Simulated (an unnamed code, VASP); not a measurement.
Two plane-wave programs on Rh

The input POSCAR:

```
Rh
1.0
    0.0000000000      1.9110577500      1.9015500000
    1.9015500000      0.0000000000      1.9015500000
    1.9015500000      1.9110577500      0.0000000000
Rh
1
Direct
    0.0000000000      0.0000000000      0.0000000000
```

Contents of INCAR.step1:

```
SYSTEM = Rh
ALGO     = Normal         ! electronic algorithm
EDIFF    = 1E-5           ! SCF threshold, eV
ENCUT    = 680            ! plane-wave cutoff, eV
GGA      = PE             ! functional
GGA_COMPAT= .False.      
ISMEAR   = 0              ! smearing method
LASPH    = .True.         ! aspherical terms in the spheres
LCHARG   = .False.        ! write CHGCAR
LREAL    = .False.        ! projectors in reciprocal space
LWAVE    = .True.         ! write WAVECAR
NBANDS   = 14             ! bands
NELM     = 120            ! most SCF steps
PREC     = Accurate       ! precision mode
SIGMA    = 0.15           ! smearing width, eV
```

Contents of INCAR.step2:

```
SYSTEM = Rh
ALGO     = Normal         ! electronic algorithm
EDIFF    = 1E-6           ! SCF threshold, eV
ENCUT    = 680            ! plane-wave cutoff, eV
GGA_COMPAT= .False.      
ISIF     = 2              ! what is computed and relaxed
ISMEAR   = 0              ! smearing method
ISTART   = 1            
LASPH    = .True.         ! aspherical terms in the spheres
LCHARG   = .False.        ! write CHGCAR
LMIXTAU  = .True.       
LREAL    = .False.        ! projectors in reciprocal space
LWAVE    = .False.        ! write WAVECAR
METAGGA  = R2SCAN         ! meta-GGA
NBANDS   = 14             ! bands
NELM     = 120            ! most SCF steps
PREC     = Accurate       ! precision mode
SIGMA    = 0.15           ! smearing width, eV
```

The input KPOINTS:

```
k-points
0
Gamma
  22 22 22
  0 0 0
```

Input for the unnamed code:

```yaml
crystal:
  lattice:
    - [0.0, 1.91105775, 1.90155]
    - [1.90155, 0.0, 1.90155]
    - [1.90155, 1.91105775, 0.0]
  atoms:
    - { symbol: Rh, position: [0.0, 0.0, 0.0] }
basis:
  ecutwfc: 500
kpoints:
  mp_grid: { grid: [22, 22, 22] }
hamiltonian:
  xc: r2scan
scf:
  occupations: { method: gaussian, width: 0.15 }
output:
  forces: true
  stress: true
  eigenvalues: true
```

Change from the starting cell: strain +0.0050 x Voigt [0, 1, 0, 0, 0, 0], atoms carried along.

Alike in both runs: task single point; functional r2SCAN; k mesh 22 × 22 × 22; occupations gaussian, width 0.15 eV; no spin polarisation.

|  | VASP | unnamed code |
| --- | --- | --- |
| version | VASP 6.6.1 | unnamed code |
| potentials or method | VASP PAW PBE potentials, release 64 (Rh_sv_GW) | scalar-relativistic, plane waves, PAW |
| plane-wave cutoff (eV) | 680 | 500 |
| valence electrons in the cell | 17 | 17 |

```csv
,VASP,unnamed code,unnamed code less VASP
gap on the k mesh at the Fermi level (eV),none,none,-
pressure (GPa),-1.9,-2.0,-0.06
"traceless stress, the component that is largest in VASP (GPa)",-0.80,-0.80,+0.002
```

VASP's potentials were made for PBE, not for r2SCAN. A gap of «none» marks a metal or a gap that the smearing closes. The functional is the same, so the differences come from potentials, cutoffs and numerics.

Time and hardware:

|  | unnamed code | VASP |
| --- | --- | --- |
| wall time | 19 s | not given |
| run on | 1 thread | 1 core |
| processor | Arm Neoverse V1 | Intel Xeon Platinum 8259CL (Skylake/Cascade Lake) |
| launch command | `dft run input.yaml --threads 1 --pin off --max-ram 2560MiB --backend cpu --events-out ev --progress --plain --runs-dir out` | `mpirun -np 1 vasp_std > vasp.out` |

Each run was timed once on a host shared with other jobs, which can slow it. A time includes anything else that the run computed. The unnamed code was a development build.
